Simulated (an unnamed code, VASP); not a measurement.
## One calculation of AlN, two programs

Contents of INCAR:

```
SYSTEM = AlN
ALGO = Normal
EDIFF = 1E-7
EDIFFG = -0.002
ENCUT = 600
GGA = CA
GGA_COMPAT = .False.
IBRION = 2
ISIF = 3
ISMEAR = 0
LASPH = .True.
LCHARG = .False.
LREAL = .False.
LWAVE = .False.
NELM = 120
NELMIN = 4
NSW = 100
PREC = Accurate
SIGMA = 0.02
```

KPOINTS

```
k-points
0
Gamma
  8 8 8
  0 0 0
```

File POSCAR:

```
AlN
1.0
    0.0000000000      2.0045623814      2.0045623814
    2.0045623814      0.0000000000      2.0045623814
    2.0045623814      2.0045623814      0.0000000000
Al N
1 1
Direct
    0.5000000000      0.5000000000      0.5000000000
    0.0000000000      0.0000000000      0.0000000000
```

Input for the unnamed code:

```yaml
crystal:
  lattice:
    - [0.0, 2.0045623814, 2.0045623814]
    - [2.0045623814, 0.0, 2.0045623814]
    - [2.0045623814, 2.0045623814, 0.0]
  atoms:
    - { symbol: Al, position: [0.5, 0.5, 0.5] }
    - { symbol: "N", position: [0.0, 0.0, 0.0] }
basis:
  ecutwfc: 420
kpoints:
  mp_grid: { grid: [8, 8, 8] }
hamiltonian:
  xc: lda
  pseudopotentials: { kind: paw, paw: { folder: soft_1 } }
scf:
  occupations: { method: gaussian, width: 0.02 }
output:
  forces: true
  stress: true
  eigenvalues: true
relax:
  adjacent_minimum: "off"
  f_tol: 0.002
  max_steps: 80
  cell: { stress_tol: 0.02 }
```

Alike in both runs: task relaxation of cell and atoms; functional LDA; k mesh 8 × 8 × 8; occupations gaussian, width 0.02 eV; no spin polarisation.

|  | VASP | unnamed code |
| --- | --- | --- |
| version | VASP 6.6.1 | unnamed code |
| potentials or method | VASP PAW LDA potentials, release 64 (Al, N), cutoff 600 eV | scalar-relativistic, plane waves, PAW |
| valence electrons in the cell | 8 | 8 |

```tsv
	VASP	unnamed code	unnamed code less VASP
gap on the k mesh at the Fermi level, each at its own relaxed structure (eV)	4.67	4.71	+0.036
relaxed volume (Å³/atom)	8.08	8.06	-0.020
relaxed cell length with the largest relative difference (Å)	2.838	2.836	-0.0024
```

LDA's correlation is that of Perdew and Zunger in VASP and of Perdew and Wang (1992) in the unnamed code.

How long it took:

- unnamed code: 0.98 s of wall time on 4 threads of an Intel Xeon Platinum 8259CL (Skylake/Cascade Lake), started by `dft run input.yaml --threads 4 --pin off --max-ram 10240MiB --backend cpu --events-out ev --progress --plain --runs-dir out`.

Each time is that of a single run on a shared host, so it is rough. The unnamed code's time covers its whole relaxation, of 4 steps. The unnamed code was a development build. These times show the scale of the cost.
